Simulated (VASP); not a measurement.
Input of a VASP 6.6.1 run:

The input INCAR:

```
SYSTEM = NbTe
PREC     = Accurate       ! precision mode
ENCUT    = 600            ! plane-wave cutoff, eV
EDIFF    = 1E-8           ! SCF threshold, eV
ISMEAR   = -1             ! smearing method
SIGMA    = 0.05           ! smearing width, eV
LREAL    = .FALSE.        ! projectors in reciprocal space
LASPH    = .TRUE.         ! aspherical terms in the spheres
NELM     = 80             ! most SCF steps
ALGO     = Normal         ! electronic algorithm
ISIF     = 3              ! what is computed and relaxed
LWAVE    = .FALSE.        ! write WAVECAR
LCHARG   = .FALSE.        ! write CHGCAR
GGA      = PS             ! functional
IBRION   = 6              ! ionic algorithm
NFREE    = 2            
POTIM    = 0.015          ! step
NSW      = 1              ! ionic steps
```

File KPOINTS:

```
Automatic mesh
0
G
  6 6 5
  0 0 0
```

Contents of POSCAR:

```
NbTe
1.0
    3.7029743866      0.0000000000      0.0000000000
   -1.8514871933      3.2068698884      0.0000000000
    0.0000000000      0.0000000000      3.6942110000
Te Nb
1 1
Direct
    0.6666666667      0.3333333333      0.0000000000
    0.0000000000      0.0000000000      0.5000000000
```

Potentials or basis: VASP PAW PBE potentials, release 64 (Te, Nb_sv).

Launch:

```console
$ cat potpaw_PBE.64/Te/POTCAR potpaw_PBE.64/Nb_sv/POTCAR > POTCAR
$ mpirun -np 1 vasp_std > vasp.out
```

(1) What does it give for the Voigt bulk modulus?

(2) Estimate the highest phonon frequency at Γ, LO-TO splitting left out.

## Answers

(1) 111 GPa.

(2) 219 cm⁻¹.

Pressure term: the cell is under a tension of 5.2 GPa (a pressure of −5.2 GPa), the mean of the first three numbers on OUTCAR's first "in kB" line. With IBRION = 6, VASP's tables follow a convention in which the nine constants of the upper-left block (C11, C12, …, C33) lack the cell's pressure, while stability, moduli and sound speeds follow from the slopes of stress against strain, which include it. So 5.2 GPa was taken from those nine, and the others, such as C44, are unchanged. That makes C11 155 GPa in place of 160, and the Voigt bulk modulus 111 GPa in place of 116.

Caveat: the cell is under stress, which shifts elastic constants; the PAW data sets were made with another functional, which shifts forces and pressure a little.

Time and hardware: the PBEsol elastic-constant run behind this (2 atoms in its input) took 6.9 min of wall time on one MPI rank of Intel Xeon Platinum 8488C (Sapphire Rapids). The host was shared with other jobs.
